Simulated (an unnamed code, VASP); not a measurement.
# PbO2 in VASP and in the unnamed code

The input POSCAR:

```
PbO2
1.0
    4.9838461250      0.0000000000      0.0000000000
    0.0000000000      4.9838461250      0.0000000000
    0.0000000000      0.0000000000      3.4076223136
Pb O
2 4
Direct
    0.0000000000      0.0000000000      0.0000000000
    0.5000000000      0.5000000000      0.5000000000
    0.3072128126      0.3072128126      0.0000000000
    0.1927871874      0.8072128126      0.5000000000
    0.8072128126      0.1927871874      0.5000000000
    0.6927871874      0.6927871874      0.0000000000
```

File INCAR.step1:

```
SYSTEM = PbO2
PREC = Accurate ; ENCUT = 520
EDIFF = 1E-5 ; ISMEAR = -1
SIGMA = 0.02 ; LREAL = .False.
LASPH = .True. ; NELM = 60
ALGO = Normal ; ISIF = 2
LWAVE = .True. ; LCHARG = .False.
NBANDS = 35 ; GGA = PE
KPAR = 4
```

File INCAR.step2:

```
SYSTEM = PbO2
PREC = Accurate ; ENCUT = 520
EDIFF = 1E-6 ; ISMEAR = -1
SIGMA = 0.02 ; LREAL = .False.
LASPH = .True. ; NELM = 60
ALGO = Normal ; ISIF = 2
LWAVE = .False. ; LCHARG = .False.
GGA = PE ; LHFCALC = .True.
AEXX = 0.25 ; PRECFOCK = Fast
NBANDS = 35 ; ISTART = 1
KPAR = 4
```

File KPOINTS:

```
regular mesh
0
Gamma
  4 4 4
  0 0 0
```

Input for the unnamed code:

```yaml
crystal:
  lattice:
    - [4.983846125, 0.0, 0.0]
    - [0.0, 4.983846125, 0.0]
    - [0.0, 0.0, 3.4076223136]
  atoms:
    - { symbol: Pb, position: [0.0, 0.0, 0.0] }
    - { symbol: Pb, position: [0.5, 0.5, 0.5] }
    - { symbol: O, position: [0.3072128126, 0.3072128126, 0.0] }
    - { symbol: O, position: [0.1927871874, 0.8072128126, 0.5] }
    - { symbol: O, position: [0.8072128126, 0.1927871874, 0.5] }
    - { symbol: O, position: [0.6927871874, 0.6927871874, 0.0] }
kpoints:
  mp_grid: { grid: [4, 4, 4] }
hamiltonian:
  xc: pbe0
scf:
  occupations: { method: fermi_dirac, width: 0.02 }
  n_extra_bands: 5
output:
  forces: true
  stress: true
  eigenvalues: true
```

Alike in both runs: task single point; functional PBE0; k mesh 4 × 4 × 4; occupations fermi-dirac, width 0.02 eV; no spin polarisation.

|  | VASP | unnamed code |
| --- | --- | --- |
| version | VASP 6.6.1 | unnamed code |
| potentials or method | VASP PAW PBE potentials, release 64 (Pb_d, O) | plane waves, PAW |
| plane-wave cutoff (eV) | 520 | 420 |
| valence electrons in the cell | 52 | 52 |

```tsv
	VASP	unnamed code	unnamed code less VASP
pressure (GPa)	-2.6	-3.5	-0.86
traceless stress, the component that is largest in VASP (GPa)	-0.83	-1.59	-0.760
rms of the force components (eV/Å)	0.018	0.043	+0.0249
```

Atom by atom the forces differ by 0.025 eV/Å (rms over components). The unnamed code's warnings: stress exchange threshold loose, stress scf threshold loose.

The k mesh is coarse, so the values compare programs but aren't converged. Neither program's run includes spin-orbit coupling.

Cost of the runs:

- unnamed code: 28 s of wall time on 4 threads of an Intel Xeon 6975P-C (Granite Rapids), started by `dft run input.yaml --threads 4 --pin off --max-ram 7372MiB --backend cpu --events-out ev --progress --plain --runs-dir out`.

Each time is that of a single run on a shared host, so it is rough. A time includes anything else that the run computed. The unnamed code was a development build. These times show the scale of the cost.
